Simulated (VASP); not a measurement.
The system is Ca.

```xyz
1
Lattice="3.4480 0.0000 0.0000 0.0000 3.4480 0.0000 0.0000 0.0000 3.4480" Properties=species:S:1:pos:R:3 pbc="T T T"
Ca    0.0000    0.0000    0.0000
```

This cell differs from its parent crystal: Ba replaced by Ca, lengths x 0.891, strained.

Base run:

```yaml
Program: VASP 6.6.1
Functional: PBEsol
Potentials_or_basis: VASP PAW PBE potentials, release 64 (Ca_sv)
Cutoff: 500 eV
k_mesh: 12 × 12 × 12
Occupations: gaussian, width 0.1 eV
Spin: no spin polarisation
```

Its results: band gap on the k mesh zero (bands 5 and 6 overlap by 1.12 eV); pressure 0.0 GPa.

**Question.** The run is repeated on the same cell with these changes: k mesh from 12 × 12 × 12 to 6 × 6 × 6. What comes out?

**Answer.** Band gap on the k mesh zero (bands 5 and 6 overlap by 1.12 eV); pressure 0.4 GPa.

Caveats: the PAW data sets were made with another functional, which shifts forces and pressure a little.

Of two timed runs behind this (PBEsol single point), the shorter took 9.9 s of wall time and the longer 20 s, on one MPI rank of Intel Xeon 8481C. Launch command: `mpirun -np 1 vasp_std > vasp.out`. The hosts were shared, so the times are rough.
